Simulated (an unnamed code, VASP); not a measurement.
One calculation of GaSb3, two programs

```xyz
8
Lattice="4.7287 0.0000 0.0000 -2.3644 4.0952 0.0000 0.0000 0.0000 11.7280" Properties=species:S:1:pos:R:3 pbc="T T T"
Ga    0.0000    2.7301    2.9320
Ga    2.3644    1.3651    8.7960
Sb    0.0000    0.0000    2.9320
Sb    0.0000    0.0000    8.7960
Sb    0.0000    2.7301    6.5608
Sb    2.3644    1.3651    0.6968
Sb    0.0000    2.7301   11.0312
Sb    2.3644    1.3651    5.1672
```

Alike in both runs: functional PBE; k mesh 9 × 9 × 4; occupations gaussian, width 0.1 eV; no spin polarisation.

The unnamed code relaxed the structure, and its values are those at the end. VASP's run is a single point on that final structure, the one shown.

```csv
,VASP,unnamed code
version,VASP 6.6.1,unnamed code
potentials or method,"VASP PAW PBE potentials, release 64 (Ga_d, Sb), cutoff 500 eV","scalar-relativistic, plane waves, PAW"
valence electrons in the cell,56,116
```

VASP gave:

| Quantity | Value |
| --- | --- |
| gap on the k mesh at the Fermi level (eV) | none |
| pressure (GPa) | 0.0 |
| rms of the force components (eV/Å) | 0.003 |

Task: Which values does the unnamed code return?

Result: gap on the k mesh at the Fermi level (eV): none; pressure (GPa): 0.0; rms of the force components (eV/Å): 0.002.

A gap of «none» marks a metal or a gap that the smearing closes. VASP's potentials hold 56 valence electrons a cell and the unnamed code's 116, so a difference there can come from the potentials and not from the codes.

Spin-orbit coupling is off throughout.

Run times:

- unnamed code: 9.4 min of wall time on 1 thread (processor not recorded), started by `dft run input.yaml --threads 1 --pin off --max-ram 2560MiB --backend cpu --events-out ev --progress --plain --runs-dir out`.

Each run was timed once on a shared host, so it is rough. The unnamed code's time covers its whole relaxation, of 15 steps. The unnamed code was a development build. These times show the scale of the cost.
